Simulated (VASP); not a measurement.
Write the native input for VASP 6.6.1 that does the following.

| Item | Value |
| --- | --- |
| Task | single point |
| Functional | PBEsol |
| Potentials or basis | VASP PAW PBE potentials, release 64 (Pb_d) |
| Cutoff | 500 eV |
| k mesh | 14 × 14 × 14 |
| Occupations | gaussian, width 0.1 eV |
| Spin | no spin polarisation |
| Dipole correction | no |
| Further INCAR settings | ALGO = Normal; EDIFF = 1e-06; NBANDS = 13 |

The structure of Pb lies in POSCAR:

```
Pb
1.0
    0.0000000000      2.3910431948      2.3910431948
    2.3910431948      0.0000000000      2.3910431948
    2.3910431948      2.3910431948      0.0000000000
Pb
1
Direct
    0.0000000000      0.0000000000      0.0000000000
```

These files were run (other wordings do the same):

INCAR

```
ALGO     = Normal         # electronic algorithm
EDIFF    = 1E-6           # SCF threshold, eV
ENCUT    = 500            # plane-wave cutoff, eV
GGA      = PS             # functional
GGA_COMPAT= False        
ISIF     = 2              # what is computed and relaxed
ISMEAR   = 0              # smearing method
LASPH    = True           # aspherical terms in the spheres
LCHARG   = False          # write CHGCAR
LREAL    = False          # projectors in reciprocal space
LWAVE    = False          # write WAVECAR
NBANDS   = 13             # bands
NELM     = 120            # most SCF steps
PREC     = Accurate       # precision mode
SIGMA    = 0.1            # smearing width, eV
```

KPOINTS

```
k-points
0
Gamma
  14 14 14
```

Potentials or basis: VASP PAW PBE potentials, release 64 (Pb_d).

The run is started by

```console
$ cat potpaw_PBE.64/Pb_d/POTCAR > POTCAR
$ mpirun -np 1 vasp_std > vasp.out
```

Results of the run:

```
Pressure               : 5.6 GPa
Band gap on the k mesh : zero (bands 7 and 8 overlap by 10.03 eV)
```

Caveat: the cell stands under pressure; the PAW data sets were made with another functional, which shifts forces and pressure a little; spin-orbit coupling is left out, which moves the levels of the heavy elements.

Run time: 31 s on 1 thread of Intel(R) Xeon(R) Processor (Emerald Rapids), with other jobs on the host, peak memory 0.18 GiB.
